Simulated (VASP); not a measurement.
Si:

```xyz
4
Lattice="3.8321 0.0000 0.0000 -1.9161 3.3187 0.0000 0.0000 0.0000 6.2144" Properties=species:S:1:pos:R:3 pbc="T T T"
Si    0.0000    2.2125   -0.0045
Si    1.9161    1.1062    3.1027
Si    0.0000    2.2125    2.3349
Si    1.9161    1.1062    5.4421
```

This cell differs from its parent crystal: uniaxial z strain -2.0%.

Base run:

```yaml
Program: VASP 6.6.1
Functional: r2SCAN
Potentials_or_basis: VASP PAW PBE potentials, release 64 (Si)
Cutoff: 440 eV
k_mesh: 6 × 6 × 4
Occupations: gaussian, width 0.01 eV
Spin: no spin polarisation
```

Its results: band gap on the k mesh 0.51 eV (least direct gap 1.22 eV).

Task: The run is repeated on the same cell with these changes: functional from r2SCAN to HSE06; cutoff from 440 eV to 520 eV; further incar settings from ALGO = Normal; EDIFF = 1e-08 to ALGO = Normal; EDIFF = 1e-06; NBANDS = 16. What comes out?

Result: Band gap on the k mesh 0.87 eV (least direct gap 1.54 eV).

Caveats: the gap is small at this level, which inflates the dielectric constant (at least some runs).

A k mesh can miss the band edges.

Run times: of two timed runs behind this (inputs of 4 atoms), the shorter took 35 min of wall time and the longer 54 min, on one MPI rank of virtual AMD Turin. Among them: HSE06 single point, 54 min. Launch command: `mpirun -np 1 vasp_std > vasp.out`. The hosts were shared, so the times are rough.
